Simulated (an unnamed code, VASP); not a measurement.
# SnS2 in VASP and in the unnamed code

```
CELL_PARAMETERS angstrom
3.56232 0.00000 0.00000
-1.78116 3.08506 0.00000
0.00000 0.00000 5.49400
ATOMIC_POSITIONS crystal
Sn 0.00000 0.00000 0.00000
S 0.66667 0.33333 0.26390
S 0.33333 0.66667 0.73610
```

Change from the starting cell: equal xx and yy strain of -1 %, crystal datasets.

Alike in both runs: task electric field gradients; functional PBE; k mesh 10 × 10 × 6; occupations fermi-dirac, width 0.01 eV; no spin polarisation.

```csv
,VASP,unnamed code
version,VASP 6.6.1,unnamed code
potentials or method,"VASP PAW PBE potentials, release 64 (Sn_d, S), cutoff 400 eV","all-electron PAW with datasets made for the crystal, scalar-relativistic"
```

```csv
,VASP,unnamed code,unnamed code less VASP
gap on the k mesh at the Fermi level (eV),1.20,1.19,-0.015
pressure (GPa),11.5,11.7,+0.14
"traceless stress, the component that is largest in VASP (GPa)",-0.42,-0.45,-0.037
rms of the force components (eV/Å),0.287,0.290,+0.0025
size of Vzz on the site where it differs most (V/Å²),11.8,8.8,-2.98
```

Atom by atom the forces differ by 0.002 eV/Å (rms over components). The unnamed code ran all-electron here, and VASP with PAW potentials.

Cost of the runs:

- unnamed code: 12 s of wall time on 1 thread of an Intel Xeon 6975P-C (Granite Rapids), started by `dft run input.yaml --threads 1 --pin off --max-ram 4096MiB --backend cpu --events-out ev --progress --plain --runs-dir out`.

Each time is that of a single run on a shared host, so it is rough. A run may also have computed things that aren't shown. The unnamed code was a development build. These times show the scale of the cost.
